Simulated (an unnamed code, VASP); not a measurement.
**Two plane-wave programs on SiO2**

```
CELL_PARAMETERS angstrom
-4.45533 4.45533 2.60736
4.45533 -4.45533 2.60736
4.41416 4.49650 -2.58327
ATOMIC_POSITIONS crystal
Si 0.17579 0.17911 0.35386
Si 0.82472 0.17857 0.00332
Si 0.17528 0.82143 0.99668
Si 0.82421 0.82089 0.64614
O 0.50000 0.50000 0.50000
O 0.00000 0.50000 0.00000
O 0.50000 0.00000 0.00000
O 0.00000 0.00000 0.50000
O 0.00040 0.21620 0.21580
O 0.79771 0.99954 0.79817
O 0.20229 0.00046 0.20183
O 0.99960 0.78380 0.78420
```

Change from the starting cell: shear of c along a, cell held, atoms relaxed: +1.0 %.

Alike in both runs: functional LDA; k mesh 6 × 6 × 6; occupations gaussian, width 0.02 eV; no spin polarisation.

The unnamed code relaxed the structure, and its values are those at the end. VASP's run is a single point on that final structure, the one shown.

|  | VASP | unnamed code |
| --- | --- | --- |
| version | VASP 6.6.1 | unnamed code |
| potentials or method | VASP PAW LDA potentials, release 64 (Si, O) | scalar-relativistic, plane waves, PAW |
| plane-wave cutoff (eV) | 520 | 420 |
| valence electrons in the cell | 64 | 64 |

|  | VASP | unnamed code | unnamed code less VASP |
| --- | --- | --- | --- |
| gap on the k mesh at the Fermi level (eV) | 5.33 | 5.34 | +0.006 |
| least direct gap on the mesh (eV) | 5.34 | 5.35 | +0.006 |
| pressure (GPa) | 0.3 | -0.1 | -0.43 |
| rms of the force components (eV/Å) | 0.010 | 0.002 | -0.0086 |

LDA's correlation is that of Perdew and Zunger in VASP and of Perdew and Wang (1992) in the unnamed code. The unnamed code's warnings: stress scf threshold loose.

Run times:

- unnamed code: 89 s of wall time on 2 threads of an Intel Xeon Platinum 8488C (Sapphire Rapids), started by `dft run input.yaml --threads 2 --pin off --max-ram 5120MiB --backend cpu --events-out ev --progress --plain --runs-dir out`.

Each time is that of a single run on a host shared with other jobs, which can slow it. The unnamed code's time covers its whole relaxation, of 5 steps. The unnamed code was a development build. These times show the scale of the cost.
